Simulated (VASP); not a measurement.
**GaAs (gw): single point with PBEsol**

GaAs (gw):

```
Ga As
1.0
    -0.01444    2.81586    2.84215
     2.81586   -0.01444    2.84215
     2.80142    2.80142    0.00000
Ga As
1 1
Direct
  0.99928 0.99928 0.00072
  0.25072 0.25072 0.24928
```

```json
{
  "Program": "VASP 6.6.1",
  "Task": "single point",
  "Functional": "PBEsol",
  "Potentials or basis": "VASP PAW PBE potentials, release 64 (Ga_d, As)",
  "Cutoff": "500 eV",
  "k mesh": "4 × 4 × 4",
  "Occupations": "gaussian, width 0.01 eV",
  "Spin": "no spin polarisation"
}
```

- Pressure: 0.8 GPa
- Largest force: 0.006 eV/Å
- Band gap on the k mesh: 0.40 eV, direct

Forces on the atoms (eV/Å):
```
Ga   0.000  0.000  0.006
As   0.000  0.000 -0.006
```

Stress tensor (GPa, compression positive):
```
0.98 0.55 0.00
0.55 0.98 0.00
0.00 0.00 0.38
```

Levels at points of the mesh, in eV from the valence-band top:
```tsv
k point	band 6	band 7	band 8	band 9	band 10	band 11	band 12	band 13
(0.00, 0.00, 0.00)	-12.84	-0.10	-0.08	0.00	0.40	3.53	3.61	3.64
(0.50, 0.00, 0.00)	-11.06	-6.79	-1.25	-1.14	0.90	4.47	4.56	7.53
(0.50, 0.50, 0.00)	-10.31	-6.99	-2.80	-2.68	1.26	1.57	10.04	10.09
(0.00, 0.00, 0.50)	-11.02	-6.77	-1.27	-1.22	0.80	4.44	4.48	7.47
(0.50, 0.00, 0.50)	-10.28	-6.93	-2.81	-2.80	1.23	1.45	10.03	10.07
```

Run time: 10 s on 1 thread of AMD EPYC 9R14 (Zen 4), on a shared host, peak memory 0.13 GiB.

Caveat: the k points lie up to 0.48 Å⁻¹ apart; the PAW data sets were made with another functional, which shifts forces and pressure a little. A k mesh can miss the band edges.
